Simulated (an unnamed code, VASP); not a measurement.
# Two plane-wave programs on SnS2

File INCAR:

```
ALGO = Normal
EDIFF = 1E-6
ENCUT = 500
GGA = PE
GGA_COMPAT = F
ISIF = 2
ISMEAR = -1
LASPH = T
LCHARG = F
LREAL = F
LWAVE = F
NBANDS = 20
NELM = 120
PREC = Accurate
SIGMA = 0.15
```

File KPOINTS:

```
k-points
0
Gamma
  8 8 5
```

File POSCAR:

```
SnS2
1.0
    3.6390000000      0.0000000000      0.0000000000
   -1.8195000000      3.1514664444      0.0000000000
    0.0000000000      0.0000000000      5.8680000000
Sn S
1 2
Direct
    0.0000000000      0.0000000000      0.0000000000
    0.6666666667      0.3333333333      0.7500000000
    0.3333333333      0.6666666667      0.2500000000
```

The input input.yaml:

```yaml
crystal:
  lattice:
    - [3.639, 0.0, 0.0]
    - [-1.8195, 3.1514664444, 0.0]
    - [0.0, 0.0, 5.868]
  atoms:
    - { symbol: Sn, position: [0.0, 0.0, 0.0] }
    - { symbol: S, position: [0.6666666667, 0.3333333333, 0.75] }
    - { symbol: S, position: [0.3333333333, 0.6666666667, 0.25] }
hamiltonian:
  xc: pbe
  pseudopotentials: { kind: paw, source: jth }
kpoints:
  mp_grid: { grid: [8, 8, 5] }
scf:
  occupations: { method: fermi_dirac, width: 0.15 }
output:
  forces: true
  stress: true
  eigenvalues: true
```

Alike in both runs: task single point; functional PBE; k mesh 8 × 8 × 5; occupations fermi-dirac, width 0.15 eV; no spin polarisation.

|  | VASP | unnamed code |
| --- | --- | --- |
| version | VASP 6.6.1 | unnamed code |
| potentials or method | VASP PAW PBE potentials, release 64 (Sn_d, S) | JTH PAW |
| plane-wave cutoff (eV) | 500 | 6600 |
| valence electrons in the cell | 26 | 26 |

```csv
,VASP,unnamed code,unnamed code less VASP
gap on the k mesh at the Fermi level (eV),1.48,1.47,-0.010
least direct gap on the mesh (eV),1.95,1.94,-0.008
pressure (GPa),4.2,4.3,+0.11
"traceless stress, the component that is largest in VASP (GPa)",-0.23,-0.30,-0.073
rms of the force components (eV/Å),0.114,0.115,+0.0012
```

Atom by atom the forces differ by 0.001 eV/Å (rms over components). With one functional, cell and mesh, what is left measures potentials, basis and numerics.

Noted on the unnamed code's run: odd divisions of the mesh miss points on the zone boundary, where band edges often lie, so the gap on the mesh can be too wide.

Run times:

|  | VASP | unnamed code |
| --- | --- | --- |
| wall time | not given | 67 s |
| run on | 1 core | 2 threads |
| processor | Intel Xeon 8259CL | Arm Neoverse V2 |
| launch command | `mpirun -np 1 vasp_std > vasp.out` | `dft run input.yaml --threads 2 --pin off --max-ram 5120MiB --backend cpu --events-out ev --progress --plain --runs-dir out` |

Each time is that of a single run on a host shared with other jobs, which can slow it. A run may also have computed things that aren't shown. The unnamed code was a development build.
